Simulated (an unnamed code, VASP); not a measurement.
Two plane-wave programs on C

Contents of INCAR:

```
SYSTEM = C
ALGO     = Normal         ! electronic algorithm
EDIFF    = 1E-6           ! SCF threshold, eV
ENCUT    = 520            ! plane-wave cutoff, eV
GGA      = PE             ! functional
ISIF     = 2              ! what is computed and relaxed
ISMEAR   = 0              ! smearing method
LASPH    = .True.         ! aspherical terms in the spheres
LCHARG   = .False.        ! write CHGCAR
LREAL    = .False.        ! projectors in reciprocal space
LWAVE    = .False.        ! write WAVECAR
NBANDS   = 36             ! bands
NELM     = 60             ! most SCF steps
PREC     = Accurate       ! precision mode
SIGMA    = 0.05           ! smearing width, eV
```

The input KPOINTS:

```
k-points
0
Gamma
  12 12 2
  0 0 0
```

POSCAR

```
C
1.0
    2.5709566628      0.0462520145      0.0462520145
   -1.2454229119      2.2033877747      0.0169294123
    0.2280742143      0.2280742143     12.6776947464
C
12
Direct
    0.0000000000      0.0000000000      0.1868593266
    0.0000000000      0.0000000000      0.6868593266
    0.0000000000      0.0000000000      0.3131406734
    0.0000000000      0.0000000000      0.8131406734
    0.3333333333      0.6666666667      0.5207665411
    0.6666666667      0.3333333333      0.0207665411
    0.3333333333      0.6666666667      0.9792334589
    0.6666666667      0.3333333333      0.4792334589
    0.3333333333      0.6666666667      0.6450950823
    0.6666666667      0.3333333333      0.1450950823
    0.3333333333      0.6666666667      0.8549049177
    0.6666666667      0.3333333333      0.3549049177
```

Input for the unnamed code:

```yaml
crystal:
  lattice:
    - [2.5709566628, 0.0462520145, 0.0462520145]
    - [-1.2454229119, 2.2033877747, 0.0169294123]
    - [0.2280742143, 0.2280742143, 12.6776947464]
  atoms:
    - { symbol: C, position: [0.0, 0.0, 0.1868593266] }
    - { symbol: C, position: [0.0, 0.0, 0.6868593266] }
    - { symbol: C, position: [0.0, 0.0, 0.3131406734] }
    - { symbol: C, position: [0.0, 0.0, 0.8131406734] }
    - { symbol: C, position: [0.3333333333, 0.6666666667, 0.5207665411] }
    - { symbol: C, position: [0.6666666667, 0.3333333333, 0.0207665411] }
    - { symbol: C, position: [0.3333333333, 0.6666666667, 0.9792334589] }
    - { symbol: C, position: [0.6666666667, 0.3333333333, 0.4792334589] }
    - { symbol: C, position: [0.3333333333, 0.6666666667, 0.6450950823] }
    - { symbol: C, position: [0.6666666667, 0.3333333333, 0.1450950823] }
    - { symbol: C, position: [0.3333333333, 0.6666666667, 0.8549049177] }
    - { symbol: C, position: [0.6666666667, 0.3333333333, 0.3549049177] }
basis:
  ecutwfc: 520.0
kpoints:
  mp_grid: { grid: [12, 12, 2] }
hamiltonian:
  xc: pbe
  pseudopotentials: { kind: paw, paw: { folder: soft_1 } }
scf:
  occupations: { method: gaussian, width: 0.05 }
output:
  forces: true
  stress: true
  eigenvalues: true
```

Change from the starting cell: equal engineering shear yz, xz and xy +0.0367, equal normal strain along x, y and z +0.0200.

Alike in both runs: task single point; functional PBE; k mesh 12 × 12 × 2; occupations gaussian, width 0.05 eV; no spin polarisation.

|  | VASP | unnamed code |
| --- | --- | --- |
| version | VASP 6.6.1 | unnamed code |
| potentials or method | VASP PAW PBE potentials, release 64 (C) | scalar-relativistic, plane waves, PAW |
| plane-wave cutoff (eV) | 520 | 520 |
| valence electrons in the cell | 48 | 48 |

|  | VASP | unnamed code | unnamed code less VASP |
| --- | --- | --- | --- |
| gap on the k mesh at the Fermi level (eV) | 3.69 | 3.70 | +0.008 |
| least direct gap on the mesh (eV) | 4.58 | 4.58 | +0.004 |
| pressure (GPa) | -21.6 | -22.0 | -0.43 |
| traceless stress, the component that is largest in VASP (GPa) | -17.01 | -16.94 | +0.071 |
| rms of the force components (eV/Å) | 0.032 | 0.034 | +0.0014 |

Atom by atom the forces differ by 0.006 eV/Å (rms over components). The functional is the same, so the differences come from potentials, cutoffs and numerics.

Time and hardware:

- unnamed code: 28 s of wall time on 2 threads of an Arm Neoverse N1, started by `dft run input.yaml --threads 2 --pin off --max-ram 4096MiB --backend cpu --events-out ev --progress --plain --runs-dir out`.

Each time is that of a single run on a shared host, so it is rough. A time includes anything else that the run computed. The unnamed code was a development build.
